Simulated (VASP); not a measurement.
Set up this calculation in VASP 6.6.1, as the native input.

- Task: single point
- Functional: PBE
- Dispersion: D3(BJ)
- Potentials or basis: VASP PAW PBE potentials, release 64 (As_d)
- Cutoff: 400 eV
- k mesh: 9 × 9 × 1
- Occupations: gaussian, width 0.05 eV
- Spin: no spin polarisation
- Dipole correction: yes
- Further INCAR settings: ALGO = Normal; EDIFF = 1e-06; NBANDS = 38; NELMDL = -8

The structure of As lies in POSCAR:

```
As
1.0
    3.5716242980      0.0000000000      0.0000000000
   -1.7858121490      3.0931173748      0.0000000000
    0.0000000000      0.0000000000     20.2951239168
As
4
Direct
    0.3333333333      0.6666666667      0.2217281362
    0.6666666667      0.3333333333      0.2904081527
    0.8333333333      1.0000000000      0.4437077894
    1.1666666667      0.6666666667      0.5123857451
```

This cell differs from its parent crystal: layers slid over each other, then relaxed in part.

These files were run (other wordings do the same):

INCAR

```
PREC = Accurate
ENCUT = 400
EDIFF = 1E-6
ISMEAR = 0
SIGMA = 0.05
LREAL = False
LASPH = True
NELM = 120
ALGO = Normal
ISIF = 2
LWAVE = False
LCHARG = False
LDIPOL = True
IDIPOL = 3
DIPOL = 0.5 0.5 0.367
GGA = PE
IVDW = 12
NBANDS = 38
GGA_COMPAT = False
NELMDL = -8
```

KPOINTS

```
regular mesh
0
Gamma
  9 9 1
```

Potentials or basis: VASP PAW PBE potentials, release 64 (As_d).

Launch:

```bash
$ cat potpaw_PBE.64/As_d/POTCAR > POTCAR
$ mpirun -np 1 vasp_std > vasp.out
```

Results of the run:

| Property | Result |
| --- | --- |
| Largest force | 0.048 eV/Å |
| Band gap on the k mesh | 0.79 eV (least direct gap 1.54 eV) |
| Dispersion energy per atom | -0.279 eV |

Caveat: the cell differs from its parent crystal (layers slid over each other, then relaxed in part).

Run time: 5.1 min on 1 thread of Intel(R) Xeon(R) Platinum 8488C (Sapphire Rapids) (shared host), peak memory 0.36 GiB.
